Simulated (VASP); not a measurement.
Crystal: LiH.

```xyz
2
Lattice="0.0000 2.0502 2.0502 2.0502 0.0000 2.0502 2.0502 2.0502 0.0000" Properties=species:S:1:pos:R:3 pbc="T T T"
Li    0.0000    0.0000    0.0000
H     2.0502    2.0502    2.0502
```

```yaml
Program: VASP 6.6.1
Task: relaxation of cell and atoms
Functional: PBE
Potentials_or_basis: VASP PAW PBE potentials, release 64 (Li_sv, H)
Cutoff: 750 eV
k_mesh: 7 × 7 × 7
Occupations: gaussian, width 0.03 eV
Spin: no spin polarisation
```

At the start: pressure -2.4 GPa; volume 8.62 Å³/atom.

**Question.** Where does the relaxation end?

**Answer.** Over 5 steps the energy falls by 4.4 meV/atom and the volume is 8.01 Å³/atom (-7.0 %); space group Fm-3m (No. 225, to 0.1 Å) before and after.

The path:
```
step  energy change (eV)  largest force (eV/Å)  pressure (GPa)  volume (Å³)
   1              0.0000                0.0000           -2.40        17.24
   2             -0.0042                0.0000           -1.84        16.92
   3             -0.0096                0.0000            0.10        15.98
   4             -0.0096                0.0000           -0.01        16.03
   5             -0.0087                0.0000           -0.06        16.03
```

Final structure:
```
CELL_PARAMETERS angstrom
0.00000 2.00109 2.00109
2.00109 0.00000 2.00109
2.00109 2.00109 0.00000
ATOMIC_POSITIONS crystal
Li 0.00000 0.00000 0.00000
H 0.50000 0.50000 0.50000
```

Where two steps share one volume, the run began anew on that cell with a basis built for it.

The PBE cell relaxation behind this (2 atoms in its input) needed 14 s (wall time) on one MPI rank of Intel Xeon 6975P-C (Granite Rapids). The command was `mpirun -np 1 vasp_std > vasp.out`. The host was shared with other jobs, which can slow a run.
